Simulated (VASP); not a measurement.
# Ge6Cl in VASP: notebook

Ge6Cl is run at these levels: PBE; tasks: single point.

All numbers are computed with VASP 6.6.1; they aren't measurements. Logs are shortened: lines on timing, memory, paths and dates and some standing lists are left out, and cuts for length are marked.

## (1) The cell of the first run

The cell holds a slab with vacuum, 7 atoms: a = 4.074 Å, b = 5.762 Å, c = 19.524 Å, α = 90.00°, β = 90.00°, γ = 90.00°.

## (2) Single point, PBE

INCAR

```
SYSTEM = Ge6Cl
PREC = Accurate ; ENCUT = 520
EDIFF = 1E-6 ; ISMEAR = 0
SIGMA = 0.1 ; LREAL = .False.
LASPH = .True. ; NELM = 100
ALGO = Normal ; ISIF = 2
LWAVE = .False. ; LCHARG = .False.
LDIPOL = .True. ; IDIPOL = 3
DIPOL = 0.5 0.5 0.332 ; GGA = PE
NBANDS = 54
```

KPOINTS

```
Automatic mesh
0
Gamma
  7 5 1
  0 0 0
```

POSCAR

```
Ge6Cl
1.0
    4.0740542216      0.0000000000      0.0000000000
    0.0000000000      5.7615827340      0.0000000000
    0.0000000000      0.0000000000     19.5242196567
Ge Cl
6 1
Direct
    0.5000000000      0.0000000000      0.2048737450
    0.0000000000      0.2500000000      0.2048737450
    0.0000000000      0.5005156580      0.3087424243
    0.5000000000      0.7494843420      0.3087424243
    0.5000000000      0.0069199668      0.4109879830
    0.0000000000      0.2430800332      0.4109879830
    0.6666666667      0.6735866335      0.4777317084
```

Potentials or basis: VASP PAW PBE potentials, release 64 (Ge_d, Cl).

Command:

```
cat potpaw_PBE.64/Ge_d/POTCAR potpaw_PBE.64/Cl/POTCAR > POTCAR
mpirun -np 1 vasp_std > vasp.out
```

OUTCAR:

```text
SYSTEM = Ge6Cl
   PREC = Accurate
   ENCUT = 520
   EDIFF = 1E-6
   ISMEAR = 0
   LREAL = .False.
   LASPH = .True.
   NELM = 100
   ISIF = 2
   GGA = PE

 ion  position               nearest neighbor table
   1  0.500  0.000  0.205-   4 2.49   2 2.49   2 2.49
   2  0.000  0.250  0.205-   3 2.49   1 2.49   1 2.49
   3  0.000  0.501  0.309-   6 2.49   2 2.49   4 2.49   4 2.49
   4  0.500  0.749  0.309-   5 2.49   1 2.49   3 2.49   3 2.49
   5  0.500  0.007  0.411-   7 2.42   6 2.45   6 2.45   4 2.49
   6  0.000  0.243  0.411-   5 2.45   5 2.45   3 2.49
   7  0.667  0.674  0.478-   5 2.42

  LATTYP: Found a simple orthorhombic cell.
 ALAT       =     4.0740542216
 B/A-ratio  =     1.4142135624
 C/A-ratio  =     4.7923318136

  Lattice vectors:

 A1 = (   4.0740542216,   0.0000000000,   0.0000000000)
 A2 = (   0.0000000000,   5.7615827340,   0.0000000000)
 A3 = (   0.0000000000,   0.0000000000,  19.5242196567)

Analysis of symmetry for initial positions (statically):
=====================================================================
 Subroutine PRICEL returns:
 Original cell was already a primitive cell.

 Routine SETGRP: Setting up the symmetry group for a
 simple orthorhombic supercell.

 Subroutine GETGRP returns: Found  1 space group operations
 (whereof  1 operations were pure point group operations)
 out of a pool of  8 trial point group operations.

The static configuration has the point symmetry C_1 .

Analysis of symmetry for dynamics (positions and initial velocities):
=====================================================================
 Subroutine PRICEL returns:
 Original cell was already a primitive cell.

 Routine SETGRP: Setting up the symmetry group for a
 simple orthorhombic supercell.

 Subroutine GETGRP returns: Found  1 space group operations
 (whereof  1 operations were pure point group operations)
 out of a pool of  8 trial point group operations.

The dynamic configuration has the point symmetry C_1 .

 Subroutine INISYM returns: Found  1 space group operations
 (whereof  1 operations are pure point group operations),
 and found     1 'primitive' translations

----------------------------------------------------------------------------------------

                                     Primitive cell

  volume of cell :     458.2920

  direct lattice vectors                    reciprocal lattice vectors
     4.074054222  0.000000000  0.000000000     0.245455742  0.000000000  0.000000000
     0.000000000  5.761582734  0.000000000     0.000000000  0.173563419  0.000000000
     0.000000000  0.000000000 19.524219657     0.000000000  0.000000000  0.051218436

  length of vectors
     4.074054222  5.761582734 19.524219657     0.245455742  0.173563419  0.051218436

  position of ions in fractional coordinates (direct lattice)
     0.500000000  0.000000000  0.204873745
     0.000000000  0.250000000  0.204873745
     0.000000000  0.500515658  0.308742424
     0.500000000  0.749484342  0.308742424
     0.500000000  0.006919967  0.410987983
     0.000000000  0.243080033  0.410987983
     0.666666667  0.673586634  0.477731708

  ion indices of the primitive-cell ions
   primitive index   ion index
                 1           1
                 2           2
                 3           3
                 4           4
                 5           5
                 6           6
                 7           7

----------------------------------------------------------------------------------------

 KPOINTS: Automatic mesh

Automatic generation of k-mesh.
 Grid dimensions read from file:
 generate k-points for:    7    5    1

 Generating k-lattice:

  Cartesian coordinates                     Fractional coordinates (reciprocal lattice)
     0.035065106  0.000000000  0.000000000     0.142857143  0.000000000  0.000000000
     0.000000000  0.034712684  0.000000000     0.000000000  0.200000000  0.000000000
     0.000000000  0.000000000  0.051218436     0.000000000  0.000000000  1.000000000

  Length of vectors
     0.035065106  0.034712684  0.051218436

  Shift w.r.t. Gamma in fractional coordinates (k-lattice)
     0.000000000  0.000000000  0.000000000

 Subroutine IBZKPT returns following result:
 ===========================================

 Found     18 irreducible k-points:

 Following reciprocal coordinates:
            Coordinates               Weight
  0.000000  0.000000  0.000000      1.000000
  0.142857  0.000000  0.000000      2.000000
  0.285714  0.000000  0.000000      2.000000
  0.428571  0.000000  0.000000      2.000000
  0.000000  0.200000  0.000000      2.000000
  0.142857  0.200000  0.000000      2.000000
[... 10 lines left out ...]
  0.428571  0.400000  0.000000      2.000000
  0.428571 -0.400000  0.000000      2.000000
   k-points           NKPTS =     18   k-points in BZ     NKDIM =     18   number of bands    NBANDS=     54
   number of dos      NEDOS =    301   number of ions     NIONS =      7
   total plane-waves  NPLWV = 216000
   dimension x,y,z NGX =    30 NGY =   48 NGZ =  150
   dimension x,y,z NGXF=    60 NGYF=   96 NGZF=  300
   ions per type =               6   1
   NGX,Y,Z   is equivalent  to a cutoff of  12.24, 13.85, 12.77 a.u.
   NGXF,Y,Z  is equivalent  to a cutoff of  24.48, 27.70, 25.54 a.u.
 SYSTEM =  Ge6Cl
   PREC   = accura    normal or accurate (medium, high low for compatibility)
   ISTART =      0    job   : 0-new  1-cont  2-samecut
   ICHARG =      2    charge: 1-file 2-atom 10-const
   ISPIN  =      1    spin polarized calculation?
   LNONCOLLINEAR =      F non collinear calculations
   LSORBIT =      F    spin-orbit coupling
   LASPH  =      T    aspherical Exc in radial PAW
   ENCUT  =  520.0 eV  38.22 Ry    6.18 a.u.   7.58 10.71 36.30*2*pi/ulx,y,z
   NELM   =    100;   NELMIN=  2; NELMDL= -5     # of ELM steps
   EDIFF  = 0.1E-05   stopping-criterion for ELM
   LREAL  =      F    real-space projection
   EDIFFG = 0.1E-04   stopping-criterion for IOM
   NSW    =      0    number of steps for IOM
   IBRION =     -1    ionic relax: 0-MD 1-quasi-New 2-CG
   NFREE  =      0    steps in history (QN), initial steepest desc. (CG)
   ISIF   =      2    stress and relaxation
   ISYM   =      2    0-nonsym 1-usesym 2-fastsym
   POTIM  = 0.5000    time-step for ionic-motion
   TEBEG  =    0.0;   TEEND  =   0.0 temperature during run
   PSTRESS=    0.0 pullay stress
   NELECT =      91.0000    total number of electrons
   NUPDOWN=      -1.0000    fix difference up-down
   EMIN   =  10.00;   EMAX   =-10.00  energy-range for DOS
   EFERMI =   0.00;   METHOD = LEGACY
   ISMEAR =     0;   SIGMA  =   0.10  broadening in eV -4-tet -1-fermi 0-gaus
   EFERMI_NEDOS =   21; number of points for ismear=-14 and -15
   IALGO  =     38    algorithm
   IMIX   =      4    mixing-type and parameters
     AMIX     =   0.40;   BMIX     =  1.00
     AMIX_MAG =   1.60;   BMIX_MAG =  1.00
  volume/ion in A,a.u.               =      65.47       441.82
  Fermi-wavevector in a.u.,A,eV,Ry     =   0.955083  1.804846 12.411015  0.912184
  Thomas-Fermi vector in A             =   2.083889
   LORBIT       =      0    0 simple, 1 ext, 2 COOP (PROOUT), +10 PAW based schemes
   GGA     = PE    functional components
   LHFCALC =     F    Hartree Fock is set to
   AEXX    =    0.0000 exact exchange contribution
   IVDW    =     0    specifies the selected vdW correction
   LEPSILON=     F    determine dielectric tensor
   LRPA    =     F    only Hartree local field effects (RPA)
 non-spin polarized calculation
 Gauss-broadening in eV      SIGMA  =   0.10
  energy-cutoff  :      520.00
  volume of cell :      458.29
 maximum number of plane-waves:     12387
   NGX = 15   NGY = 21   NGZ = 73

 number of electron      90.9999936 magnetization

 dipolmoment           0.000000      0.000000      0.100065 electrons x Angstroem

 Free energy of the ion-electron system (eV)
  ---------------------------------------------------
  ext. energy  EPLUGINS =         0.00000000
  ---------------------------------------------------
  free energy    TOTEN  =       -27.36253360 eV

  energy without entropy =      -27.33387927  energy(sigma->0) =      -27.34820643

 E-fermi :  -1.7763     XC(G=0):  -4.1878

 val. band max:       -1.8000964007   @ k =   0.0000   0.2000   0.0000
 cond. band min:      -1.7614599300   @ k =   0.4286   0.4000   0.0000
 fundamental gap:      0.0386364707
 Fermi energy:        -1.7763441170

 k-point     1 :       0.0000    0.0000    0.0000
  band No.  band energies     occupation
      1     -26.6807      2.00000
      2     -26.6634      2.00000
      3     -26.6506      2.00000
      4     -26.5901      2.00000
      5     -26.5810      2.00000
      6     -26.4139      2.00000
[... 46 lines left out ...]
     53       1.7880      0.00000
     54       2.5908      0.00000

 k-point     2 :       0.1429    0.0000    0.0000
  band No.  band energies     occupation
      1     -26.6814      2.00000
      2     -26.6642      2.00000
      3     -26.6507      2.00000
      4     -26.5923      2.00000
      5     -26.5788      2.00000
      6     -26.4134      2.00000
[... 46 lines left out ...]
     53       1.9710      0.00000
     54       2.0726      0.00000

 k-point     3 :       0.2857    0.0000    0.0000
  band No.  band energies     occupation
      1     -26.6819      2.00000
      2     -26.6657      2.00000
      3     -26.6495      2.00000
      4     -26.5967      2.00000
      5     -26.5794      2.00000
      6     -26.4120      2.00000
[... 46 lines left out ...]
     53       2.5243      0.00000
     54       3.3593      0.00000
[... 742 lines left out ...]
 k-point    17 :       0.4286    0.4000    0.0000
  band No.  band energies     occupation
      1     -26.6814      2.00000
      2     -26.6660      2.00000
      3     -26.6468      2.00000
      4     -26.6032      2.00000
      5     -26.5819      2.00000
      6     -26.4104      2.00000
[... 46 lines left out ...]
     53       3.0763      0.00000
     54       3.4307      0.00000

 k-point    18 :       0.4286   -0.4000    0.0000
  band No.  band energies     occupation
      1     -26.6814      2.00000
      2     -26.6660      2.00000
      3     -26.6469      2.00000
      4     -26.6032      2.00000
      5     -26.5819      2.00000
      6     -26.4106      2.00000
[... 46 lines left out ...]
     53       3.0144      0.00000
     54       3.5342      0.00000

------------------------ aborting loop because EDIFF is reached ----------------------------------------

 vacuum level on the upper side and lower side of the slab       (xc-potential included)         0.302        -0.381

  FORCE on cell =-STRESS in cart. coord.  units (eV):
  Direction    XX          YY          ZZ          XY          YZ          ZX
  --------------------------------------------------------------------------------------
  -------------------------------------------------------------------------------------
  Total        1.4175963     -1.2174431      1.1661405      0.6592935      1.8310081     -0.6026225
  in kB        4.9558809     -4.2561503      4.0767977      2.3048733      6.4011582     -2.1067531
  external PRESSURE =       1.5921761 kB  Pullay stress =       0.0000000 kB

 VOLUME and BASIS-vectors are now :
 -----------------------------------------------------------------------------
  energy-cutoff  :      520.00
  volume of cell :      458.29
      direct lattice vectors                 reciprocal lattice vectors
     4.074054222  0.000000000  0.000000000     0.245455742  0.000000000  0.000000000
     0.000000000  5.761582734  0.000000000     0.000000000  0.173563419  0.000000000
     0.000000000  0.000000000 19.524219657     0.000000000  0.000000000  0.051218436

 POSITION                                       TOTAL-FORCE (eV/Angst)
 -----------------------------------------------------------------------------------
      2.03703      0.00000      4.00000        -0.086849      0.188062     -0.215397
      0.00000      1.44040      4.00000         0.098679     -0.397478      0.088695
      0.00000      2.88376      6.02795         0.129723     -0.207942      0.100412
      2.03703      4.31822      6.02795        -0.095431      0.159860     -0.456634
      2.03703      0.03987      8.02422         0.533022     -0.956344      0.325944
      0.00000      1.40053      8.02422        -0.205789      0.528635      0.161953
      2.71604      3.88093      9.32734        -0.373355      0.685208     -0.004973
 -----------------------------------------------------------------------------------
    total drift:                               -0.000002      0.000213     -0.000586

  FREE ENERGIE OF THE ION-ELECTRON SYSTEM (eV)
  ---------------------------------------------------
  free  energy   TOTEN  =       -27.3625335980 eV

  energy  without entropy=      -27.3338792663  energy(sigma->0) =      -27.34820643

 vacuum level on the upper side and lower side of the slab         3.659         2.893
```

Wall time 25 min (1 thread of Intel Xeon 8259CL, shared host); peak memory 0.69 GiB.

What came out:

* Free energy: -27.3625 eV
* Largest force: 1.142 eV/Å
* Band gap on the k mesh: zero (an odd number of electrons rules out a gap without spin polarisation)

Forces on the atoms (eV/Å):
```
Ge  -0.087  0.188 -0.215
Ge   0.099 -0.397  0.089
Ge   0.130 -0.208  0.100
Ge  -0.095  0.160 -0.457
Ge   0.533 -0.956  0.326
Ge  -0.206  0.529  0.162
Cl  -0.373  0.685 -0.005
```

Caveat: an odd number of electrons without spin polarisation forces a metal; a magnetic or distorted state may lie lower.

## (3) Single point, PBE

INCAR

```
SYSTEM = Ge6Cl
ALGO     = Normal         ! electronic algorithm
DIPOL    = 0.5 0.5 0.334
EDIFF    = 1E-6           ! SCF threshold, eV
ENCUT    = 520            ! plane-wave cutoff, eV
GGA      = PE             ! functional
IDIPOL   = 3            
ISIF     = 2              ! what is computed and relaxed
ISMEAR   = 0              ! smearing method
LASPH    = .True.         ! aspherical terms in the spheres
LCHARG   = .False.        ! write CHGCAR
LDIPOL   = .True.       
LREAL    = .False.        ! projectors in reciprocal space
LWAVE    = .False.        ! write WAVECAR
NBANDS   = 54             ! bands
NELM     = 100            ! most SCF steps
PREC     = Accurate       ! precision mode
SIGMA    = 0.1            ! smearing width, eV
```

KPOINTS

```
k-points
0
Gamma
  7 5 1
  0 0 0
```

POSCAR, as its differences from that of step 2:

```diff
@@ -14,2 +14,2 @@
     0.0000000000      0.2430800332      0.4109879830
-    0.6666666667      0.6735866335      0.4777317084
+    0.8333333333      0.5069199668      0.4908717575
```

Potentials or basis: VASP PAW PBE potentials, release 64 (Ge_d, Cl).

Command:

```
cat potpaw_PBE.64/Ge_d/POTCAR potpaw_PBE.64/Cl/POTCAR > POTCAR
mpirun -np 1 vasp_std > vasp.out
```

Wall time 26 min (1 thread of Intel Xeon 8259CL, shared host); peak memory 0.69 GiB.

It converged, with:

* Free energy: -27.5493 eV
* Largest force: 0.770 eV/Å
* Band gap on the k mesh: zero (an odd number of electrons rules out a gap without spin polarisation)

Forces on the atoms (eV/Å):
```
Ge  -0.088  0.413  0.171
Ge   0.081 -0.113 -0.280
Ge   0.062 -0.121 -0.441
Ge  -0.122  0.158  0.275
Ge   0.198 -0.597 -0.026
Ge  -0.506  0.489  0.313
Cl   0.375 -0.229 -0.012
```

Levels at points of the mesh, in eV from the Fermi level:
```csv
k point,band 44,band 45,band 46,band 47,band 48,band 49
"(0.00, 0.00, 0.00)",-1.02,-0.18,-0.06,1.10,1.38,1.79
```

Caveat: an odd number of electrons without spin polarisation forces a metal; a magnetic or distorted state may lie lower.

The gap in the log of VASP goes by the Fermi energy; the results here count the filled bands.